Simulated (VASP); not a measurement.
# BaTiO3 (P4mm) in VASP: single point with PBE

Aim: the single point of BaTiO3 with PBE.

Program: VASP 6.6.1. These are calculated values, not measurements. Logs are shortened: lines on timing, memory, paths and dates and some standing lists are left out, and cuts for length are marked.

## (1) The cell of the first run

Symmetry: P4mm, No. 99, tetragonal system. The conventional cell has a = 4.000 Å, b = 4.000 Å, c = 4.018 Å, α = 90.00°, β = 90.00°, γ = 90.00°. Within 3.7 Å of Ba (site symmetry 4mm) lie 12 O at 2.79 to 2.88 Å and 8 Ti at 3.45 to 3.49 Å. Ti (site symmetry 4mm) has 6 O at 1.89 to 2.13 Å within 2.5 Å. O (site symmetry 4mm) has 2 Ti at 1.89 to 2.13 Å within 2.5 Å. O (site symmetry 2mm) has 2 Ti at 2.00 Å and 4 Ba at 2.79 to 2.88 Å and 8 O at 2.83 to 2.84 Å within 2.9 Å.

## (2) Single point, PBE

INCAR reads:

```
SYSTEM = BaTiO3
PREC = Accurate
ENCUT = 600
EDIFF = 1E-6
ISMEAR = 0
SIGMA = 0.01
LREAL = .FALSE.
LASPH = .TRUE.
NELM = 120
ALGO = Normal
ISIF = 2
LWAVE = .FALSE.
LCHARG = .FALSE.
GGA = PE
NBANDS = 28
GGA_COMPAT = .FALSE.
```

KPOINTS reads:

```
Automatic mesh
0
G
  5 5 5
  0 0 0
```

POSCAR reads:

```
BaTiO3
1.0
    3.9998000000      0.0000000000      0.0000000000
    0.0000000000      3.9998000000      0.0000000000
    0.0000000000      0.0000000000      4.0180000000
Ba Ti O
1 1 3
Direct
    0.0000000000      0.0000000000      0.0000000000
    0.5000000000      0.5000000000      0.4900000000
    0.5000000000      0.5000000000      0.0190000000
    0.5000000000      0.0000000000      0.5170000000
    0.0000000000      0.5000000000      0.5170000000
```

Potentials or basis: VASP PAW PBE potentials, release 64 (Ba_sv, Ti_sv, O).

Launch:

```bash
cat potpaw_PBE.64/Ba_sv/POTCAR potpaw_PBE.64/Ti_sv/POTCAR potpaw_PBE.64/O/POTCAR > POTCAR
mpirun -np 1 vasp_std > vasp.out
```

OUTCAR:

```text
SYSTEM = BaTiO3
   PREC = Accurate
   ENCUT = 600
   EDIFF = 1E-6
   ISMEAR = 0
   LREAL = .FALSE.
   LASPH = .TRUE.
   NELM = 120
   ISIF = 2
   GGA = PE

 ion  position               nearest neighbor table
   1  0.000  0.000  0.000-   4 2.79   5 2.79   5 2.79   4 2.79   3 2.83   3 2.83   3 2.83   3 2.83
                             4 2.88   5 2.88   5 2.88   4 2.88   2 3.45   2 3.45   2 3.45   2 3.45
   2  0.500  0.500  0.490-   3 1.89   4 2.00   5 2.00   4 2.00   5 2.00   3 2.13   1 3.45   1 3.45
                             1 3.45   1 3.45   1 3.49   1 3.49   1 3.49   1 3.49
   3  0.500  0.500  0.019-   2 1.89   2 2.13   1 2.83   1 2.83   1 2.83   1 2.83
   4  0.500  0.000  0.517-   2 2.00   2 2.00   1 2.79   1 2.79   1 2.88   1 2.88
   5  0.000  0.500  0.517-   2 2.00   2 2.00   1 2.79   1 2.79   1 2.88   1 2.88

  LATTYP: Found a simple tetragonal cell.
 ALAT       =     3.9998000000
 C/A-ratio  =     1.0045502275

  Lattice vectors:

 A1 = (   3.9998000000,   0.0000000000,   0.0000000000)
 A2 = (   0.0000000000,   3.9998000000,   0.0000000000)
 A3 = (   0.0000000000,   0.0000000000,   4.0180000000)

Analysis of symmetry for initial positions (statically):
=====================================================================
 Subroutine PRICEL returns:
 Original cell was already a primitive cell.

 Routine SETGRP: Setting up the symmetry group for a
 simple tetragonal supercell.

 Subroutine GETGRP returns: Found  8 space group operations
 (whereof  8 operations were pure point group operations)
 out of a pool of 16 trial point group operations.

The static configuration has the point symmetry C_4v.

Analysis of symmetry for dynamics (positions and initial velocities):
=====================================================================
 Subroutine PRICEL returns:
 Original cell was already a primitive cell.

 Routine SETGRP: Setting up the symmetry group for a
 simple tetragonal supercell.

 Subroutine GETGRP returns: Found  8 space group operations
 (whereof  8 operations were pure point group operations)
 out of a pool of 16 trial point group operations.

The dynamic configuration has the point symmetry C_4v.

 Subroutine INISYM returns: Found  8 space group operations
 (whereof  8 operations are pure point group operations),
 and found     1 'primitive' translations

----------------------------------------------------------------------------------------

                                     Primitive cell

  volume of cell :      64.2816

  direct lattice vectors                    reciprocal lattice vectors
     3.999800000  0.000000000  0.000000000     0.250012501  0.000000000  0.000000000
     0.000000000  3.999800000  0.000000000     0.000000000  0.250012501  0.000000000
     0.000000000  0.000000000  4.018000000     0.000000000  0.000000000  0.248880040

  length of vectors
     3.999800000  3.999800000  4.018000000     0.250012501  0.250012501  0.248880040

  position of ions in fractional coordinates (direct lattice)
     0.000000000  0.000000000  0.000000000
     0.500000000  0.500000000  0.490000000
     0.500000000  0.500000000  0.019000000
     0.500000000  0.000000000  0.517000000
     0.000000000  0.500000000  0.517000000

  ion indices of the primitive-cell ions
   primitive index   ion index
                 1           1
                 2           2
                 3           3
                 4           4
                 5           5

----------------------------------------------------------------------------------------

 KPOINTS: Automatic mesh

Automatic generation of k-mesh.
 Grid dimensions read from file:
 generate k-points for:    5    5    5

 Generating k-lattice:

  Cartesian coordinates                     Fractional coordinates (reciprocal lattice)
     0.050002500  0.000000000  0.000000000     0.200000000  0.000000000  0.000000000
     0.000000000  0.050002500  0.000000000     0.000000000  0.200000000  0.000000000
     0.000000000  0.000000000  0.049776008     0.000000000  0.000000000  0.200000000

  Length of vectors
     0.050002500  0.050002500  0.049776008

  Shift w.r.t. Gamma in fractional coordinates (k-lattice)
     0.000000000  0.000000000  0.000000000

 Subroutine IBZKPT returns following result:
 ===========================================

 Found     18 irreducible k-points:

 Following reciprocal coordinates:
            Coordinates               Weight
  0.000000  0.000000  0.000000      1.000000
  0.200000  0.000000  0.000000      4.000000
  0.400000  0.000000  0.000000      4.000000
  0.200000  0.200000  0.000000      4.000000
  0.400000  0.200000  0.000000      8.000000
  0.400000  0.400000  0.000000      4.000000
[... 10 lines left out ...]
  0.400000  0.200000  0.400000     16.000000
  0.400000  0.400000  0.400000      8.000000
   k-points           NKPTS =     18   k-points in BZ     NKDIM =     18   number of bands    NBANDS=     28
   number of dos      NEDOS =    301   number of ions     NIONS =      5
   total plane-waves  NPLWV =  32768
   dimension x,y,z NGX =    32 NGY =   32 NGZ =   32
   dimension x,y,z NGXF=    64 NGYF=   64 NGZF=   64
   ions per type =               1   1   3
   NGX,Y,Z   is equivalent  to a cutoff of  13.30, 13.30, 13.24 a.u.
   NGXF,Y,Z  is equivalent  to a cutoff of  26.60, 26.60, 26.48 a.u.
 SYSTEM =  BaTiO3
   PREC   = accura    normal or accurate (medium, high low for compatibility)
   ISTART =      0    job   : 0-new  1-cont  2-samecut
   ICHARG =      2    charge: 1-file 2-atom 10-const
   ISPIN  =      1    spin polarized calculation?
   LNONCOLLINEAR =      F non collinear calculations
   LSORBIT =      F    spin-orbit coupling
   LASPH  =      T    aspherical Exc in radial PAW
   ENCUT  =  600.0 eV  44.10 Ry    6.64 a.u.   7.99  7.99  8.02*2*pi/ulx,y,z
   NELM   =    120;   NELMIN=  2; NELMDL= -5     # of ELM steps
   EDIFF  = 0.1E-05   stopping-criterion for ELM
   LREAL  =      F    real-space projection
   EDIFFG = 0.1E-04   stopping-criterion for IOM
   NSW    =      0    number of steps for IOM
   IBRION =     -1    ionic relax: 0-MD 1-quasi-New 2-CG
   NFREE  =      0    steps in history (QN), initial steepest desc. (CG)
   ISIF   =      2    stress and relaxation
   ISYM   =      2    0-nonsym 1-usesym 2-fastsym
   POTIM  = 0.5000    time-step for ionic-motion
   TEBEG  =    0.0;   TEEND  =   0.0 temperature during run
   PSTRESS=    0.0 pullay stress
   NELECT =      40.0000    total number of electrons
   NUPDOWN=      -1.0000    fix difference up-down
   EMIN   =  10.00;   EMAX   =-10.00  energy-range for DOS
   EFERMI =   0.00;   METHOD = LEGACY
   ISMEAR =     0;   SIGMA  =   0.01  broadening in eV -4-tet -1-fermi 0-gaus
   EFERMI_NEDOS =   21; number of points for ismear=-14 and -15
   IALGO  =     38    algorithm
   IMIX   =      4    mixing-type and parameters
     AMIX     =   0.40;   BMIX     =  1.00
     AMIX_MAG =   1.60;   BMIX_MAG =  1.00
  volume/ion in A,a.u.               =      12.86        86.76
  Fermi-wavevector in a.u.,A,eV,Ry     =   1.397653  2.641181 26.578078  1.953434
  Thomas-Fermi vector in A             =   2.520888
   LORBIT       =      0    0 simple, 1 ext, 2 COOP (PROOUT), +10 PAW based schemes
   GGA     = PE    functional components
   LHFCALC =     F    Hartree Fock is set to
   AEXX    =    0.0000 exact exchange contribution
   IVDW    =     0    specifies the selected vdW correction
   LEPSILON=     F    determine dielectric tensor
   LRPA    =     F    only Hartree local field effects (RPA)
 non-spin polarized calculation
 Gauss-broadening in eV      SIGMA  =   0.01
  energy-cutoff  :      600.00
  volume of cell :       64.28
 maximum number of plane-waves:      2169
 NGX is ok and might be reduce to    32

 number of electron      39.9999999 magnetization

 Free energy of the ion-electron system (eV)
  ---------------------------------------------------
  ext. energy  EPLUGINS =         0.00000000
  ---------------------------------------------------
  free energy    TOTEN  =       -39.98770962 eV

  energy without entropy =      -39.98770962  energy(sigma->0) =      -39.98770962

 E-fermi :   3.7565     XC(G=0): -11.2419

 val. band max:        3.6863406387   @ k =   0.4000   0.4000   0.4000
 cond. band min:       5.6163845140   @ k =   0.0000   0.0000   0.0000
 fundamental gap:      1.9300438753
 Fermi energy:         3.7565019295

 k-point     1 :       0.0000    0.0000    0.0000
  band No.  band energies     occupation
      1     -52.7577      2.00000
      2     -28.9986      2.00000
      3     -28.9691      2.00000
      4     -28.9691      2.00000
      5     -21.0127      2.00000
      6     -13.0765      2.00000
[... 20 lines left out ...]
     27       8.8945      0.00000
     28      11.1460      0.00000

 k-point     2 :       0.2000    0.0000    0.0000
  band No.  band energies     occupation
      1     -52.7574      2.00000
      2     -28.9979      2.00000
      3     -28.9874      2.00000
      4     -28.9684      2.00000
      5     -20.9721      2.00000
      6     -13.1194      2.00000
[... 20 lines left out ...]
     27       9.6088      0.00000
     28      12.0625      0.00000

 k-point     3 :       0.4000    0.0000    0.0000
  band No.  band energies     occupation
      1     -52.7568      2.00000
      2     -29.0167      2.00000
      3     -28.9968      2.00000
      4     -28.9673      2.00000
      5     -20.9048      2.00000
      6     -13.2790      2.00000
[... 20 lines left out ...]
     27      11.0848      0.00000
     28      12.0489      0.00000

 k-point     4 :       0.2000    0.2000    0.0000
  band No.  band energies     occupation
      1     -52.7570      2.00000
      2     -28.9973      2.00000
      3     -28.9868      2.00000
      4     -28.9862      2.00000
      5     -20.9364      2.00000
      6     -13.0815      2.00000
[... 392 lines left out ...]
     27      11.7433      0.00000
     28      12.4752      0.00000

 k-point    17 :       0.4000    0.2000    0.4000
  band No.  band energies     occupation
      1     -52.7556      2.00000
      2     -29.0404      2.00000
      3     -29.0129      2.00000
      4     -28.9833      2.00000
      5     -20.8111      2.00000
      6     -12.6504      2.00000
[... 20 lines left out ...]
     27      12.0622      0.00000
     28      12.3292      0.00000

 k-point    18 :       0.4000    0.4000    0.4000
  band No.  band energies     occupation
      1     -52.7550      2.00000
      2     -29.0389      2.00000
      3     -29.0116      2.00000
      4     -29.0115      2.00000
      5     -20.7721      2.00000
      6     -12.3734      2.00000
[... 20 lines left out ...]
     27      11.3481      0.00000
     28      11.5253      0.00000

------------------------ aborting loop because EDIFF is reached ----------------------------------------

  FORCE on cell =-STRESS in cart. coord.  units (eV):
  Direction    XX          YY          ZZ          XY          YZ          ZX
  --------------------------------------------------------------------------------------
  -------------------------------------------------------------------------------------
  Total        1.4970163      1.4970163      1.8752655      0.0000000      0.0000000      0.0000000
  in kB       37.3121809     37.3121809     46.7398017      0.0000000      0.0000000      0.0000000
  external PRESSURE =      40.4547212 kB  Pullay stress =       0.0000000 kB

 VOLUME and BASIS-vectors are now :
 -----------------------------------------------------------------------------
  energy-cutoff  :      600.00
  volume of cell :       64.28
      direct lattice vectors                 reciprocal lattice vectors
     3.999800000  0.000000000  0.000000000     0.250012501  0.000000000  0.000000000
     0.000000000  3.999800000  0.000000000     0.000000000  0.250012501  0.000000000
     0.000000000  0.000000000  4.018000000     0.000000000  0.000000000  0.248880040

 POSITION                                       TOTAL-FORCE (eV/Angst)
 -----------------------------------------------------------------------------------
      0.00000      0.00000      0.00000        -0.000000     -0.000000      0.074760
      1.99990      1.99990      1.96882         0.000000     -0.000000     -0.135392
      1.99990      1.99990      0.07634         0.000000      0.000000      0.283258
      1.99990      0.00000      2.07731        -0.000000     -0.000000     -0.111313
      0.00000      1.99990      2.07731        -0.000000     -0.000000     -0.111313
 -----------------------------------------------------------------------------------
    total drift:                                0.000000     -0.000000     -0.000375

  FREE ENERGIE OF THE ION-ELECTRON SYSTEM (eV)
  ---------------------------------------------------
  free  energy   TOTEN  =       -39.9877096222 eV

  energy  without entropy=      -39.9877096222  energy(sigma->0) =      -39.98770962
```

Run time: 32 s. Hardware: 1 thread of Intel Xeon 8481C, shared host; peak memory 0.2 GiB.

Results:

```
Free energy            : -39.9877 eV
Pressure               : 4.0 GPa
Largest force          : 0.283 eV/Å
Band gap on the k mesh : 1.93 eV (least direct gap 2.06 eV)
```

Forces on the atoms (eV/Å):
```
Ba   0.000  0.000  0.075
Ti   0.000  0.000 -0.135
O    0.000  0.000  0.283
O    0.000  0.000 -0.111
O    0.000  0.000 -0.111
```

Stress tensor (GPa, compression positive):
```
3.73 0.00 0.00
0.00 3.73 0.00
0.00 0.00 4.67
```

Caveat: the cell stands under pressure; spin-orbit coupling is left out, which moves the levels of the heavy elements.
